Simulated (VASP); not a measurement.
# Nb (Im-3m) in VASP: notebook

The runs below take Nb through relaxation of volume and atoms at fixed shape, single point, with PBEsol.

Everything below comes from runs of VASP 6.6.1. Logs are shortened: lines on timing, memory, paths and dates and some standing lists are left out, and cuts for length are marked.

**1. The cell of the first run**

The structure is cubic, space group Im-3m (No. 229). The conventional cell has a = 3.328 Å, b = 3.328 Å, c = 3.328 Å, α = 90.00°, β = 90.00°, γ = 90.00°. Within 3.8 Å of Nb (site symmetry m-3m) lie 14 Nb at 2.88 to 3.33 Å.

**2. Relaxation of volume and atoms at fixed shape, PBEsol**

Contents of INCAR:

```
PREC = Accurate
ENCUT = 500
EDIFF = 1E-7
ISMEAR = -1
SIGMA = 0.02
LREAL = False
LASPH = True
NELM = 120
ALGO = Normal
ISIF = 8
LWAVE = False
LCHARG = False
GGA = PS
IBRION = 2
NSW = 60
EDIFFG = -0.02
GGA_COMPAT = False
NELMIN = 4
```

Contents of KPOINTS:

```
Automatic mesh
0
Gamma
  9 9 9
```

Contents of POSCAR:

```
Nb
1.0
   -1.6639500000      1.6639500000      1.6639500000
    1.6639500000     -1.6639500000      1.6639500000
    1.6639500000      1.6639500000     -1.6639500000
Nb
1
Direct
    0.0000000000      0.0000000000      0.0000000000
```

Potentials or basis: VASP PAW PBE potentials, release 64 (Nb_sv).

On the command line:

```sh
$ cat potpaw_PBE.64/Nb_sv/POTCAR > POTCAR
$ mpirun -np 1 vasp_std > vasp.out
```

OUTCAR:

```text
PREC = Accurate
   ENCUT = 500
   EDIFF = 1E-7
   ISMEAR = -1
   LREAL = False
   LASPH = True
   NELM = 120
   ISIF = 8
   GGA = PS
   IBRION = 2
   NSW = 60
   EDIFFG = -0.02
   NELMIN = 4

 ion  position               nearest neighbor table
   1  0.000  0.000  0.000-

  LATTYP: Found a body centered cubic cell.
 ALAT       =     3.3279000000

  Lattice vectors:

 A1 = (  -1.6639500000,   1.6639500000,   1.6639500000)
 A2 = (   1.6639500000,  -1.6639500000,   1.6639500000)
 A3 = (   1.6639500000,   1.6639500000,  -1.6639500000)

Analysis of symmetry for initial positions (statically):
=====================================================================
 Subroutine PRICEL returns:
 Original cell was already a primitive cell.

 Routine SETGRP: Setting up the symmetry group for a
 body centered cubic supercell.

 Subroutine GETGRP returns: Found 48 space group operations
 (whereof 48 operations were pure point group operations)
 out of a pool of 48 trial point group operations.

The static configuration has the point symmetry O_h .

Analysis of symmetry for dynamics (positions and initial velocities):
=====================================================================
 Subroutine PRICEL returns:
 Original cell was already a primitive cell.

 Routine SETGRP: Setting up the symmetry group for a
 body centered cubic supercell.

 Subroutine GETGRP returns: Found 48 space group operations
 (whereof 48 operations were pure point group operations)
 out of a pool of 48 trial point group operations.

The dynamic configuration has the point symmetry O_h .

 Subroutine INISYM returns: Found 48 space group operations
 (whereof 48 operations are pure point group operations),
 and found     1 'primitive' translations

----------------------------------------------------------------------------------------

                                     Primitive cell

  volume of cell :      18.4281

  direct lattice vectors                    reciprocal lattice vectors
    -1.663950000  1.663950000  1.663950000     0.000000000  0.300489798  0.300489798
     1.663950000 -1.663950000  1.663950000     0.300489798  0.000000000  0.300489798
     1.663950000  1.663950000 -1.663950000     0.300489798  0.300489798  0.000000000

  length of vectors
     2.882045941  2.882045941  2.882045941     0.424956748  0.424956748  0.424956748

  position of ions in fractional coordinates (direct lattice)
     0.000000000  0.000000000  0.000000000

  ion indices of the primitive-cell ions
   primitive index   ion index
                 1           1

----------------------------------------------------------------------------------------

 KPOINTS: Automatic mesh

Automatic generation of k-mesh.
 Grid dimensions read from file:
 generate k-points for:    9    9    9

 Generating k-lattice:

  Cartesian coordinates                     Fractional coordinates (reciprocal lattice)
     0.000000000  0.033387755  0.033387755     0.111111111  0.000000000  0.000000000
     0.033387755  0.000000000  0.033387755     0.000000000  0.111111111  0.000000000
     0.033387755  0.033387755  0.000000000     0.000000000  0.000000000  0.111111111

  Length of vectors
     0.047217416  0.047217416  0.047217416

  Shift w.r.t. Gamma in fractional coordinates (k-lattice)
     0.000000000  0.000000000  0.000000000

 Subroutine IBZKPT returns following result:
 ===========================================

 Found     35 irreducible k-points:

 Following reciprocal coordinates:
            Coordinates               Weight
  0.000000  0.000000  0.000000      1.000000
  0.111111  0.000000  0.000000     12.000000
  0.222222  0.000000  0.000000     12.000000
  0.333333  0.000000  0.000000     12.000000
  0.444444  0.000000  0.000000     12.000000
  0.111111  0.111111  0.000000     24.000000
[... 16 lines left out ...]
 -0.333333  0.444444  0.111111     48.000000
 -0.444444 -0.444444  0.111111     24.000000
 [... further k-points ...]
   k-points           NKPTS =     35   k-points in BZ     NKDIM =     35   number of bands    NBANDS=     10
   number of dos      NEDOS =    301   number of ions     NIONS =      1
   total plane-waves  NPLWV =  13824
   dimension x,y,z NGX =    24 NGY =   24 NGZ =   24
   dimension x,y,z NGXF=    48 NGYF=   48 NGZF=   48
   ions per type =               1
   NGX,Y,Z   is equivalent  to a cutoff of  13.84, 13.84, 13.84 a.u.
   NGXF,Y,Z  is equivalent  to a cutoff of  27.69, 27.69, 27.69 a.u.
 SYSTEM =  unknown system
   PREC   = accura    normal or accurate (medium, high low for compatibility)
   ISTART =      0    job   : 0-new  1-cont  2-samecut
   ICHARG =      2    charge: 1-file 2-atom 10-const
   ISPIN  =      1    spin polarized calculation?
   LNONCOLLINEAR =      F non collinear calculations
   LSORBIT =      F    spin-orbit coupling
   LASPH  =      T    aspherical Exc in radial PAW
   ENCUT  =  500.0 eV  36.75 Ry    6.06 a.u.   5.25  5.25  5.25*2*pi/ulx,y,z
   NELM   =    120;   NELMIN=  4; NELMDL= -5     # of ELM steps
   EDIFF  = 0.1E-06   stopping-criterion for ELM
   LREAL  =      F    real-space projection
   EDIFFG = -.2E-01   stopping-criterion for IOM
   NSW    =     60    number of steps for IOM
   IBRION =      2    ionic relax: 0-MD 1-quasi-New 2-CG
   NFREE  =      1    steps in history (QN), initial steepest desc. (CG)
   ISIF   =      8    stress and relaxation
   ISYM   =      2    0-nonsym 1-usesym 2-fastsym
   POTIM  = 0.5000    time-step for ionic-motion
   TEBEG  =    0.0;   TEEND  =   0.0 temperature during run
   PSTRESS=    0.0 pullay stress
   NELECT =      13.0000    total number of electrons
   NUPDOWN=      -1.0000    fix difference up-down
   EMIN   =  10.00;   EMAX   =-10.00  energy-range for DOS
   EFERMI =   0.00;   METHOD = LEGACY
   ISMEAR =    -1;   SIGMA  =   0.02  broadening in eV -4-tet -1-fermi 0-gaus
   EFERMI_NEDOS =   21; number of points for ismear=-14 and -15
   IALGO  =     38    algorithm
   IMIX   =      4    mixing-type and parameters
     AMIX     =   0.40;   BMIX     =  1.00
     AMIX_MAG =   1.60;   BMIX_MAG =  1.00
  volume/ion in A,a.u.               =      18.43       124.36
  Fermi-wavevector in a.u.,A,eV,Ry     =   1.457345  2.753983 28.896790  2.123854
  Thomas-Fermi vector in A             =   2.574157
   LORBIT       =      0    0 simple, 1 ext, 2 COOP (PROOUT), +10 PAW based schemes
   GGA     = PS    functional components
   LHFCALC =     F    Hartree Fock is set to
   AEXX    =    0.0000 exact exchange contribution
   IVDW    =     0    specifies the selected vdW correction
   LEPSILON=     F    determine dielectric tensor
   LRPA    =     F    only Hartree local field effects (RPA)
 conjugate gradient relaxation of ions
 non-spin polarized calculation
  energy-cutoff  :      500.00
  volume of cell :       18.43
 maximum number of plane-waves:       477
 NGX is ok and might be reduce to    24

--------------------------------------- Ionic step        1  -------------------------------------------

 number of electron      12.9999999 magnetization

 Free energy of the ion-electron system (eV)
  ---------------------------------------------------
  ext. energy  EPLUGINS =         0.00000000
  ---------------------------------------------------
  free energy    TOTEN  =       -10.93489594 eV

  energy without entropy =      -10.93169342  energy(sigma->0) =      -10.93329468

------------------------ aborting loop because EDIFF is reached ----------------------------------------

  FORCE on cell =-STRESS in cart. coord.  units (eV):
  Direction    XX          YY          ZZ          XY          YZ          ZX
  --------------------------------------------------------------------------------------
  -------------------------------------------------------------------------------------
  Total       -1.0440988     -1.0440988     -1.0440988     -0.0000000      0.0000000     -0.0000000
  in kB      -90.7760729    -90.7760729    -90.7760729     -0.0000000      0.0000000     -0.0000000
  external PRESSURE =     -90.7760729 kB  Pullay stress =       0.0000000 kB
[... 90 lines left out ...]
  energy  without entropy=      -10.9617280225  energy(sigma->0) =      -10.96306708

--------------------------------------- Ionic step        4  -------------------------------------------

 number of electron      13.0000001 magnetization

 Free energy of the ion-electron system (eV)
  ---------------------------------------------------
  ext. energy  EPLUGINS =         0.00000000
  ---------------------------------------------------
  free energy    TOTEN  =       -10.96442085 eV

  energy without entropy =      -10.96176424  energy(sigma->0) =      -10.96309255

 E-fermi :  11.5110     XC(G=0): -12.7981

 val. band max:       11.4850881335   @ k =  -0.2222   0.3333   0.1111
 cond. band min:      11.5261859443   @ k =   0.3333   0.2222   0.0000
 fundamental gap:      0.0410978108
 Fermi energy:        11.5110036783

 k-point     1 :       0.0000    0.0000    0.0000
  band No.  band energies     occupation
      1     -42.7176      2.00000
      2     -17.9593      2.00000
      3     -17.9593      2.00000
      4     -17.9593      2.00000
      5       5.4748      2.00000
      6      11.8640      0.00000
      7      11.8640      0.00000
      8      11.8640      0.00000
      9      14.8842      0.00000
     10      14.8842      0.00000
[... 287 lines left out ...]
 k-point    24 :      -0.4444   -0.4444    0.1111
  band No.  band energies     occupation
      1     -42.3875      2.00000
      2     -19.3158      2.00000
      3     -18.6701      2.00000
      4     -18.1992      2.00000
      5       8.6330      2.00000
      6      10.5924      2.00000
      7      11.0366      2.00000
      8      13.8649      0.00000
      9      16.8899      0.00000
     10      19.8722      0.00000

 [... further k-points ...]

------------------------ aborting loop because EDIFF is reached ----------------------------------------

  FORCE on cell =-STRESS in cart. coord.  units (eV):
  Direction    XX          YY          ZZ          XY          YZ          ZX
  --------------------------------------------------------------------------------------
  -------------------------------------------------------------------------------------
  Total       -0.0022569     -0.0022569     -0.0022569      0.0000000     -0.0000000     -0.0000000
  in kB       -0.2073956     -0.2073956     -0.2073956      0.0000000     -0.0000000     -0.0000000
  external PRESSURE =      -0.2073956 kB  Pullay stress =       0.0000000 kB
[... 16 lines left out ...]
  FREE ENERGIE OF THE ION-ELECTRON SYSTEM (eV)
  ---------------------------------------------------
  free  energy   TOTEN  =       -10.9644208506 eV

  energy  without entropy=      -10.9617642398  energy(sigma->0) =      -10.96309255

 reached required accuracy - stopping structural energy minimisation
```

Wall time 13 s (1 thread of Intel Xeon 8481C, shared host); peak memory 0.15 GiB.

What came out:

```
Free energy                           : -10.9644 eV
Relaxed volume                        : 17.43 Å³/atom
Relaxed cell                          : a = 2.829 Å, b = 2.829 Å, c = 2.829 Å, α = 109.47°, β = 109.47°, γ = 109.47°
Space group after relaxing (to 0.1 Å) : Im-3m (No. 229)
Energy gained by relaxing             : 29.5 meV/atom
Ionic steps                           : 4
Pressure after relaxing               : 0.0 GPa
Band gap on the k mesh                : zero (an odd number of electrons rules out a gap without spin polarisation)
```

Step by step:
```csv
step,energy change (eV),largest force (eV/Å),pressure (GPa),volume (Å³)
1,0.0000,0.0000,-9.08,18.43
2,0.0769,0.0000,22.83,15.78
3,-0.0295,0.0000,-0.22,17.45
4,-0.0295,0.0000,-0.02,17.43
```

Final structure:
```cif
data_structure
_symmetry_space_group_name_H-M 'P 1'
_symmetry_Int_Tables_number 1
_cell_length_a 2.8293
_cell_length_b 2.8293
_cell_length_c 2.8293
_cell_angle_alpha 109.471
_cell_angle_beta 109.471
_cell_angle_gamma 109.471
_cell_volume 17.43
loop_
_atom_site_label
_atom_site_type_symbol
_atom_site_fract_x
_atom_site_fract_y
_atom_site_fract_z
_atom_site_occupancy
Nb1 Nb 0.00000 0.00000 0.00000 1
```

Caveat: the PAW data sets were made with another functional, which shifts forces and pressure a little.

**3. Single point, PBEsol**

This run uses another cell than the first one, of 17.46 Å³/atom.

Contents of INCAR:

```
SYSTEM = Nb
PREC = Accurate
ENCUT = 500
EDIFF = 1E-6
ISMEAR = -1
SIGMA = 0.02
LREAL = .FALSE.
LASPH = .TRUE.
NELM = 120
ALGO = Normal
ISIF = 2
LWAVE = .FALSE.
LCHARG = .FALSE.
GGA = PS
NBANDS = 12
GGA_COMPAT = .FALSE.
```

Contents of KPOINTS:

```
regular mesh
0
G
  9 9 9
  0 0 0
```

Contents of POSCAR:

```
Nb
1.0
   -1.6343880139      1.6343880139      1.6343880139
    1.6343880139     -1.6343880139      1.6343880139
    1.6343880139      1.6343880139     -1.6343880139
Nb
1
Direct
    0.0000000000      0.0000000000      0.0000000000
```

Potentials or basis: VASP PAW PBE potentials, release 64 (Nb_sv).

On the command line:

```sh
$ cat potpaw_PBE.64/Nb_sv/POTCAR > POTCAR
$ mpirun -np 1 vasp_std > vasp.out
```

OUTCAR:

```text
SYSTEM = Nb
   PREC = Accurate
   ENCUT = 500
   EDIFF = 1E-6
   ISMEAR = -1
   LREAL = .FALSE.
   LASPH = .TRUE.
   NELM = 120
   ISIF = 2
   GGA = PS

 ion  position               nearest neighbor table
   1  0.000  0.000  0.000-

  LATTYP: Found a body centered cubic cell.
 ALAT       =     3.2687760278

  Lattice vectors:

 A1 = (  -1.6343880139,   1.6343880139,   1.6343880139)
 A2 = (   1.6343880139,  -1.6343880139,   1.6343880139)
 A3 = (   1.6343880139,   1.6343880139,  -1.6343880139)

Analysis of symmetry for initial positions (statically):
=====================================================================
 Subroutine PRICEL returns:
 Original cell was already a primitive cell.

 Routine SETGRP: Setting up the symmetry group for a
 body centered cubic supercell.

 Subroutine GETGRP returns: Found 48 space group operations
 (whereof 48 operations were pure point group operations)
 out of a pool of 48 trial point group operations.

The static configuration has the point symmetry O_h .

Analysis of symmetry for dynamics (positions and initial velocities):
=====================================================================
 Subroutine PRICEL returns:
 Original cell was already a primitive cell.

 Routine SETGRP: Setting up the symmetry group for a
 body centered cubic supercell.

 Subroutine GETGRP returns: Found 48 space group operations
 (whereof 48 operations were pure point group operations)
 out of a pool of 48 trial point group operations.

The dynamic configuration has the point symmetry O_h .

 Subroutine INISYM returns: Found 48 space group operations
 (whereof 48 operations are pure point group operations),
 and found     1 'primitive' translations

----------------------------------------------------------------------------------------
[... 114 lines left out ...]
  Thomas-Fermi vector in A             =   2.597333
   LORBIT       =      0    0 simple, 1 ext, 2 COOP (PROOUT), +10 PAW based schemes
   GGA     = PS    functional components
   LHFCALC =     F    Hartree Fock is set to
   AEXX    =    0.0000 exact exchange contribution
   IVDW    =     0    specifies the selected vdW correction
   LEPSILON=     F    determine dielectric tensor
   LRPA    =     F    only Hartree local field effects (RPA)
 non-spin polarized calculation
  energy-cutoff  :      500.00
  volume of cell :       17.46
 maximum number of plane-waves:       454
 NGX is ok and might be reduce to    24

 number of electron      13.0000001 magnetization

 Free energy of the ion-electron system (eV)
  ---------------------------------------------------
  ext. energy  EPLUGINS =         0.00000000
  ---------------------------------------------------
  free energy    TOTEN  =       -10.96326400 eV

  energy without entropy =      -10.96057500  energy(sigma->0) =      -10.96191950

 E-fermi :  11.4868     XC(G=0): -12.7895

 val. band max:       11.4625419023   @ k =  -0.2222   0.3333   0.1111
 cond. band min:      11.5009738432   @ k =   0.3333   0.2222   0.0000
 fundamental gap:      0.0384319409
 Fermi energy:        11.4867938233

 k-point     1 :       0.0000    0.0000    0.0000
  band No.  band energies     occupation
      1     -42.7423      2.00000
      2     -17.9882      2.00000
      3     -17.9882      2.00000
      4     -17.9882      2.00000
      5       5.4552      2.00000
      6      11.8416      0.00000
      7      11.8416      0.00000
      8      11.8416      0.00000
      9      14.8561      0.00000
     10      14.8561      0.00000
     11      25.7773      0.00000
     12      25.7773      0.00000
[... 331 lines left out ...]
 k-point    24 :      -0.4444   -0.4444    0.1111
  band No.  band energies     occupation
      1     -42.4143      2.00000
      2     -19.3380      2.00000
      3     -18.6955      2.00000
      4     -18.2268      2.00000
      5       8.6155      2.00000
      6      10.5724      2.00000
      7      11.0136      2.00000
      8      13.8387      0.00000
      9      16.8558      0.00000
     10      19.8318      0.00000
     11      23.1107      0.00000
     12      25.7117      0.00000

 [... further k-points ...]

------------------------ aborting loop because EDIFF is reached ----------------------------------------

  FORCE on cell =-STRESS in cart. coord.  units (eV):
  Direction    XX          YY          ZZ          XY          YZ          ZX
  --------------------------------------------------------------------------------------
  -------------------------------------------------------------------------------------
  Total       -0.0416104     -0.0416104     -0.0416104      0.0000000     -0.0000000      0.0000000
  in kB       -3.8175653     -3.8175653     -3.8175653      0.0000000     -0.0000000      0.0000000
  external PRESSURE =      -3.8175653 kB  Pullay stress =       0.0000000 kB

 VOLUME and BASIS-vectors are now :
 -----------------------------------------------------------------------------
  energy-cutoff  :      500.00
  volume of cell :       17.46
      direct lattice vectors                 reciprocal lattice vectors
    -1.634388014  1.634388014  1.634388014     0.000000000  0.305924906  0.305924906
     1.634388014 -1.634388014  1.634388014     0.305924906  0.000000000  0.305924906
     1.634388014  1.634388014 -1.634388014     0.305924906  0.305924906  0.000000000

 POSITION                                       TOTAL-FORCE (eV/Angst)
 -----------------------------------------------------------------------------------
      0.00000      0.00000      0.00000         0.000000     -0.000000      0.000000
 -----------------------------------------------------------------------------------
    total drift:                                0.000000      0.000000      0.000000

  FREE ENERGIE OF THE ION-ELECTRON SYSTEM (eV)
  ---------------------------------------------------
  free  energy   TOTEN  =       -10.9632640007 eV

  energy  without entropy=      -10.9605750040  energy(sigma->0) =      -10.96191950
```

OSZICAR:

```text
N       E                     dE             d eps       ncg     rms          rms(c)
DAV:   1     0.116062041021E+03    0.11606E+03   -0.72148E+03   840   0.106E+03
DAV:   2    -0.687902542447E+01   -0.12294E+03   -0.11814E+03   896   0.385E+02
DAV:   3    -0.111206866657E+02   -0.42417E+01   -0.40675E+01  1212   0.643E+01
DAV:   4    -0.114147854902E+02   -0.29410E+00   -0.29212E+00  1124   0.147E+01
DAV:   5    -0.114276423396E+02   -0.12857E-01   -0.12853E-01  1236   0.253E+00    0.773E+00
DAV:   6    -0.110114604177E+02    0.41618E+00   -0.62006E-01  1336   0.982E+00    0.272E+00
DAV:   7    -0.109588156037E+02    0.52645E-01   -0.18900E-01  1388   0.537E+00    0.951E-01
DAV:   8    -0.109632173550E+02   -0.44018E-02   -0.12323E-02  1000   0.144E+00    0.649E-02
DAV:   9    -0.109632546805E+02   -0.37325E-04   -0.99643E-04  1392   0.325E-01    0.384E-02
DAV:  10    -0.109632684299E+02   -0.13749E-04   -0.19462E-05  1008   0.551E-02    0.125E-02
DAV:  11    -0.109632641218E+02    0.43080E-05   -0.41304E-06  1072   0.345E-02    0.278E-03
DAV:  12    -0.109632640007E+02    0.12107E-06   -0.18331E-07   628   0.626E-03
   1 F= -.10963264E+02 E0= -.10961920E+02  d E =-.268900E-02
```

It took 4.3 s on 1 thread of Intel Xeon 8481C, shared host; peak memory 0.14 GiB.

Results:

| Item | Value |
| --- | --- |
| Free energy | -10.9633 eV |
| Pressure | -0.4 GPa |
| Band gap on the k mesh | zero (an odd number of electrons rules out a gap without spin polarisation) |

Caveat: the PAW data sets were made with another functional, which shifts forces and pressure a little.

The gap in the log of VASP goes by the Fermi energy; the results here count the filled bands.